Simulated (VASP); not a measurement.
# ZnAg (Pm-3m) in VASP: vibrations by perturbation theory with LDA

Aim: the vibrations by perturbation theory of ZnAg with LDA.

All numbers are computed with VASP 6.6.1; they aren't measurements. Logs are shortened: lines on timing, memory, paths and dates and some standing lists are left out, and cuts for length are marked.

## Step 1: The cell of the first run

The structure is cubic, space group Pm-3m (No. 221). Conventional cell: a = 3.097 Å, b = 3.097 Å, c = 3.097 Å, α = 90.00°, β = 90.00°, γ = 90.00°. Within 3.5 Å of Zn (site symmetry m-3m) lie 8 Ag at 2.68 Å and 6 Zn at 3.10 Å. Within 3.5 Å of Ag (site symmetry m-3m) lie 8 Zn at 2.68 Å and 6 Ag at 3.10 Å.

## Step 2: Vibrations by perturbation theory, LDA (14.86 Å³/atom)

Contents of INCAR:

```
PREC = Accurate ; ENCUT = 500
EDIFF = 1E-8 ; ISMEAR = -1
SIGMA = 0.15 ; LREAL = F
LASPH = T ; NELM = 120
ALGO = Normal ; ISIF = 2
LWAVE = F ; LCHARG = T
IBRION = 8 ; NSW = 1
GGA_COMPAT = F
```

Contents of KPOINTS:

```
regular mesh
0
Gamma
  14 14 14
```

Contents of POSCAR:

```
ZnAg
1.0
    3.0973808199      0.0000000000      0.0000000000
    0.0000000000      3.0973808199      0.0000000000
    0.0000000000      0.0000000000      3.0973808199
Zn Ag
1 1
Direct
    0.5000000000      0.5000000000      0.5000000000
    0.0000000000      0.0000000000      0.0000000000
```

Potentials or basis: VASP PAW LDA potentials, release 64 (Zn, Ag).

Started as:

```
cat potpaw_LDA.64/Zn/POTCAR potpaw_LDA.64/Ag/POTCAR > POTCAR
mpirun -np 1 vasp_std > vasp.out
```

OUTCAR:

```text
PREC = Accurate
   ENCUT = 500
   EDIFF = 1E-8
   ISMEAR = -1
   LREAL = F
   LASPH = T
   NELM = 120
   ISIF = 2
   IBRION = 8
   NSW = 1

 ion  position               nearest neighbor table
   1  0.500  0.500  0.500-   2 2.68   2 2.68   2 2.68   2 2.68   2 2.68   2 2.68   2 2.68   2 2.68

   2  0.000  0.000  0.000-   1 2.68   1 2.68   1 2.68   1 2.68   1 2.68   1 2.68   1 2.68   1 2.68

  LATTYP: Found a simple cubic cell.
 ALAT       =     3.0973808199

  Lattice vectors:

 A1 = (   3.0973808199,   0.0000000000,   0.0000000000)
 A2 = (   0.0000000000,   3.0973808199,   0.0000000000)
 A3 = (   0.0000000000,   0.0000000000,   3.0973808199)

Analysis of symmetry for initial positions (statically):
=====================================================================
 Subroutine PRICEL returns:
 Original cell was already a primitive cell.

 Routine SETGRP: Setting up the symmetry group for a
 simple cubic supercell.

 Subroutine GETGRP returns: Found 48 space group operations
 (whereof 48 operations were pure point group operations)
 out of a pool of 48 trial point group operations.

The static configuration has the point symmetry O_h .

Analysis of symmetry for dynamics (positions and initial velocities):
=====================================================================
 Subroutine PRICEL returns:
 Original cell was already a primitive cell.

 Routine SETGRP: Setting up the symmetry group for a
 simple cubic supercell.

 Subroutine GETGRP returns: Found 48 space group operations
 (whereof 48 operations were pure point group operations)
 out of a pool of 48 trial point group operations.

The dynamic configuration has the point symmetry O_h .

 Subroutine INISYM returns: Found 48 space group operations
 (whereof 48 operations are pure point group operations),
 and found     1 'primitive' translations

----------------------------------------------------------------------------------------

                                     Primitive cell

  volume of cell :      29.7156

  direct lattice vectors                    reciprocal lattice vectors
     3.097380820  0.000000000  0.000000000     0.322853423  0.000000000  0.000000000
     0.000000000  3.097380820  0.000000000     0.000000000  0.322853423  0.000000000
     0.000000000  0.000000000  3.097380820     0.000000000  0.000000000  0.322853423

  length of vectors
     3.097380820  3.097380820  3.097380820     0.322853423  0.322853423  0.322853423

  position of ions in fractional coordinates (direct lattice)
     0.500000000  0.500000000  0.500000000
     0.000000000  0.000000000  0.000000000

  ion indices of the primitive-cell ions
   primitive index   ion index
                 1           1
                 2           2

----------------------------------------------------------------------------------------

 KPOINTS: regular mesh

Automatic generation of k-mesh.
 Grid dimensions read from file:
 generate k-points for:   14   14   14

 Generating k-lattice:

  Cartesian coordinates                     Fractional coordinates (reciprocal lattice)
     0.023060959  0.000000000  0.000000000     0.071428571  0.000000000  0.000000000
     0.000000000  0.023060959  0.000000000     0.000000000  0.071428571  0.000000000
     0.000000000  0.000000000  0.023060959     0.000000000  0.000000000  0.071428571

  Length of vectors
     0.023060959  0.023060959  0.023060959

  Shift w.r.t. Gamma in fractional coordinates (k-lattice)
     0.000000000  0.000000000  0.000000000

 Subroutine IBZKPT returns following result:
 ===========================================

 Found    120 irreducible k-points:

 Following reciprocal coordinates:
            Coordinates               Weight
  0.000000  0.000000  0.000000      1.000000
  0.071429  0.000000  0.000000      6.000000
  0.142857  0.000000  0.000000      6.000000
  0.214286  0.000000  0.000000      6.000000
  0.285714  0.000000  0.000000      6.000000
  0.357143  0.000000  0.000000      6.000000
[... 16 lines left out ...]
  0.285714  0.214286  0.000000     24.000000
  0.357143  0.214286  0.000000     24.000000
 [... further k-points ...]
   k-points           NKPTS =    120   k-points in BZ     NKDIM =    120   number of bands    NBANDS=     15
   number of dos      NEDOS =    301   number of ions     NIONS =      2
   total plane-waves  NPLWV =  13824
   dimension x,y,z NGX =    24 NGY =   24 NGZ =   24
   dimension x,y,z NGXF=    48 NGYF=   48 NGZF=   48
   ions per type =               1   1
[... 16 lines left out ...]
   IBRION =      8    ionic relax: 0-MD 1-quasi-New 2-CG
   NFREE  =      0    steps in history (QN), initial steepest desc. (CG)
   ISIF   =      2    stress and relaxation
   ISYM   =      2    0-nonsym 1-usesym 2-fastsym
   POTIM  = 0.5000    time-step for ionic-motion
   TEBEG  =    0.0;   TEEND  =   0.0 temperature during run
   PSTRESS=    0.0 pullay stress
   NELECT =      23.0000    total number of electrons
   NUPDOWN=      -1.0000    fix difference up-down
   EMIN   =  10.00;   EMAX   =-10.00  energy-range for DOS
   EFERMI =   0.00;   METHOD = LEGACY
   ISMEAR =    -1;   SIGMA  =   0.15  broadening in eV -4-tet -1-fermi 0-gaus
   EFERMI_NEDOS =   21; number of points for ismear=-14 and -15
   IALGO  =     38    algorithm
   IMIX   =      4    mixing-type and parameters
     AMIX     =   0.40;   BMIX     =  1.00
     AMIX_MAG =   1.60;   BMIX_MAG =  1.00
  volume/ion in A,a.u.               =      14.86       100.27
  Fermi-wavevector in a.u.,A,eV,Ry     =   1.503106  2.840458 30.740004  2.259327
  Thomas-Fermi vector in A             =   2.614259
   LORBIT       =      0    0 simple, 1 ext, 2 COOP (PROOUT), +10 PAW based schemes
   GGA     = CA    functional components
   LHFCALC =     F    Hartree Fock is set to
   AEXX    =    0.0000 exact exchange contribution
   IVDW    =     0    specifies the selected vdW correction
   LEPSILON=     F    determine dielectric tensor
   LRPA    =     F    only Hartree local field effects (RPA)
 non-spin polarized calculation
  energy-cutoff  :      500.00
  volume of cell :       29.72
 maximum number of plane-waves:       768
 NGX is ok and might be reduce to    24

--------------------------------------- Ionic step        1  -------------------------------------------

 number of electron      22.9999967 magnetization

 Free energy of the ion-electron system (eV)
  ---------------------------------------------------
  ext. energy  EPLUGINS =         0.00000000
  ---------------------------------------------------
  free energy    TOTEN  =        -5.80539562 eV

  energy without entropy =       -5.77118567  energy(sigma->0) =       -5.78829064

 E-fermi :   6.7939     XC(G=0): -12.7401

 val. band max:        6.7287709326   @ k =   0.5000   0.5000   0.2143
 cond. band min:       6.8358426596   @ k =   0.2857   0.0000   0.0000
 fundamental gap:      0.1070717270
 Fermi energy:         6.7938536735

 k-point     1 :       0.0000    0.0000    0.0000
  band No.  band energies     occupation
      1      -3.1687      2.00000
      2      -1.4477      2.00000
      3      -1.4477      2.00000
      4      -0.7637      2.00000
      5      -0.7637      2.00000
      6      -0.7637      2.00000
      7       1.1073      2.00000
      8       1.1073      2.00000
      9       2.3403      2.00000
     10       2.3403      2.00000
     11       2.3403      2.00000
     12      12.1634      0.00000
     13      12.1634      0.00000
     14      12.1634      0.00000
[... 401 lines left out ...]
      2      -1.1454      2.00000
      3      -0.9242      2.00000
      4      -0.8516      2.00000
      5      -0.7480      2.00000
      6      -0.1312      2.00000
      7       1.0131      2.00000
      8       1.2882      2.00000
      9       1.7509      2.00000
     10       2.0152      2.00000
     11       2.1929      2.00000
     12       6.1785      1.96747
     13      11.0297      0.00000
     14      15.8497      0.00000
     15      16.1888      0.00000

 [... further k-points ...]

------------------------ aborting loop because EDIFF is reached ----------------------------------------

  FORCE on cell =-STRESS in cart. coord.  units (eV):
  Direction    XX          YY          ZZ          XY          YZ          ZX
  --------------------------------------------------------------------------------------
  -------------------------------------------------------------------------------------
  Total       -0.3650115     -0.3650115     -0.3650115     -0.0000000     -0.0000000      0.0000000
  in kB      -19.6803725    -19.6803725    -19.6803725     -0.0000000     -0.0000000      0.0000000
  external PRESSURE =     -19.6803725 kB  Pullay stress =       0.0000000 kB

 VOLUME and BASIS-vectors are now :
 -----------------------------------------------------------------------------
  energy-cutoff  :      500.00
  volume of cell :       29.72
      direct lattice vectors                 reciprocal lattice vectors
     3.097380820  0.000000000  0.000000000     0.322853423  0.000000000  0.000000000
     0.000000000  3.097380820  0.000000000     0.000000000  0.322853423  0.000000000
     0.000000000  0.000000000  3.097380820     0.000000000  0.000000000  0.322853423

 POSITION                                       TOTAL-FORCE (eV/Angst)
 -----------------------------------------------------------------------------------
      1.54869      1.54869      1.54869         0.000000      0.000000      0.000000
      0.00000      0.00000      0.00000         0.000000      0.000000      0.000000
 -----------------------------------------------------------------------------------
    total drift:                                0.000000      0.000000     -0.000000

  FREE ENERGIE OF THE ION-ELECTRON SYSTEM (eV)
  ---------------------------------------------------
  free  energy   TOTEN  =        -5.8053956190 eV

  energy  without entropy=       -5.7711856677  energy(sigma->0) =       -5.78829064

[... ionic steps 2 to 3 ...]

--------------------------------------- Ionic step        4  -------------------------------------------

------------------------ aborting loop because EDIFF is reached ----------------------------------------

[... ionic steps 5 to 6 ...]

--------------------------------------- Ionic step        7  -------------------------------------------

 Free energy of the ion-electron system (eV)
  ---------------------------------------------------
  ---------------------------------------------------
  free energy    TOTEN  =        -0.29337321 eV

  energy without entropy =       -0.29337321

------------------------ aborting loop because EDIFF is reached ----------------------------------------

 INTERNAL STRAIN TENSOR  FOR ION    2  DIRECTION 1   (eV/Angst):
 -----------------------------------------------------------------------------
     0.00760  0.00000  0.00000
     0.00000 -0.00447  0.00000
     0.00000  0.00000 -0.00447

 INTERNAL STRAIN TENSOR FOR ION    2 for displacements in x,y,z  (eV/Angst):
          X           Y           Z          XY          YZ          ZX
  --------------------------------------------------------------------------------
  x     0.00000     0.00000     0.00000     0.00000     0.00000     0.00000
  y     0.00000     0.00000     0.00000     0.00000     0.00000     0.00000
  z     0.00000     0.00000     0.00000     0.00000     0.00000     0.00000

 SECOND DERIVATIVES (NOT SYMMETRIZED)
 ------------------------------------
               1X          1Y          1Z          2X          2Y          2Z
  1X    -3.849767   -0.000000    0.000000    3.849767    0.000000   -0.000000
  1Y    -0.000000   -3.849767   -0.000000    0.000000    3.849767    0.000000
  1Z    -0.000000   -0.000000   -3.849767    0.000000    0.000000    3.849767
  2X     3.922047    0.000000   -0.000000   -3.922047   -0.000000    0.000000
  2Y    -0.000000    3.922047    0.000000    0.000000   -3.922047   -0.000000
  2Z    -0.000000   -0.000000    3.922047    0.000000    0.000000   -3.922047

 Eigenvectors and eigenvalues of the dynamical matrix
 ----------------------------------------------------

   1 f  =    4.824478 THz    30.313088 2PiTHz  160.927255 cm-1    19.952428 meV
             X         Y         Z           dx          dy          dz
      1.548690  1.548690  1.548690     0.786257   -0.000000    0.000000
      0.000000  0.000000  0.000000    -0.617899    0.000000    0.000000
[... 21 lines left out ...]
   6 f/i=    0.021799 THz     0.136967 2PiTHz    0.727138 cm-1     0.090154 meV
             X         Y         Z           dx          dy          dz
      1.548690  1.548690  1.548690     0.617899   -0.000000   -0.000000
      0.000000  0.000000  0.000000     0.786257   -0.000000    0.000000

--------------------------------------------------------------------------------------------------------

 ELASTIC MODULI CONTR FROM IONIC RELAXATION (kBar)
 Direction    XX          YY          ZZ          XY          YZ          ZX
 --------------------------------------------------------------------------------
 XX           0.0000      0.0000      0.0000      0.0000      0.0000      0.0000
 YY           0.0000      0.0000      0.0000      0.0000      0.0000      0.0000
 ZZ           0.0000      0.0000      0.0000      0.0000      0.0000      0.0000
 XY           0.0000      0.0000      0.0000      0.0000      0.0000      0.0000
 YZ           0.0000      0.0000      0.0000      0.0000      0.0000      0.0000
 ZX           0.0000      0.0000      0.0000      0.0000      0.0000      0.0000
 --------------------------------------------------------------------------------
```

Run time: 2.7 min. Hardware: 1 thread of Intel Xeon (Emerald Rapids), shared host; peak memory 0.42 GiB.

What came out:

* Highest phonon frequency at Γ: 161 cm⁻¹

Phonon frequencies in cm⁻¹ (negative: imaginary):
```
              q point           frequencies
(0.000, 0.000, 0.000)  -1 -1 -1 161 161 161
```

Caveat: the cell stands under pressure or tension, which shifts response properties.
